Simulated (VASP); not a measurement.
A run of VASP 6.6.1:

The input POSCAR:

```
KCl
1.0
    0.0000000000      3.1448483095      3.0662271018
    3.1448483095      0.0000000000      3.0662271018
    3.1448483095      3.1448483095      0.0000000000
K Cl
1 1
Direct
    0.0000000000      0.0000000000      0.0000000000
    0.5000000000      0.5000000000      0.5000000000
```

The input INCAR.step1:

```
PREC = Accurate
ENCUT = 520
EDIFF = 1E-5
ISMEAR = 0
SIGMA = 0.01
LREAL = False
LASPH = True
NELM = 60
ALGO = Normal
ISIF = 2
LWAVE = True
LCHARG = False
GGA = PE
NBANDS = 15
KPAR = 4
```

INCAR.step2

```
PREC = Accurate
ENCUT = 520
EDIFF = 1E-6
ISMEAR = 0
SIGMA = 0.01
LREAL = False
LASPH = True
NELM = 60
ALGO = Normal
ISIF = 2
LWAVE = False
LCHARG = False
GGA = PE
LHFCALC = True
HFSCREEN = 0.2079
PRECFOCK = Normal
ISTART = 1
NBANDS = 15
KPAR = 4
```

KPOINTS

```
Automatic mesh
0
Gamma
  6 6 6
```

Potentials or basis: VASP PAW PBE potentials, release 64 (K_sv, Cl).

Command:

```bash
$ cat potpaw_PBE.64/K_sv/POTCAR potpaw_PBE.64/Cl/POTCAR > POTCAR
$ cp INCAR.step1 INCAR
$ mpirun -np 4 vasp_std > vasp.out
$ cp INCAR.step2 INCAR
$ mpirun -np 4 vasp_std > vasp.out
```

Hardware: 4 MPI ranks on AMD EPYC 7R43 64-Core Processor (Zen 3), on a shared host.

Estimate the wall time of this run.

Run time: 36 min on 4 MPI ranks on AMD EPYC 7R43 64-Core Processor (Zen 3), with other jobs on the host, peak memory 0.31 GiB a rank. Counts: k points 30.
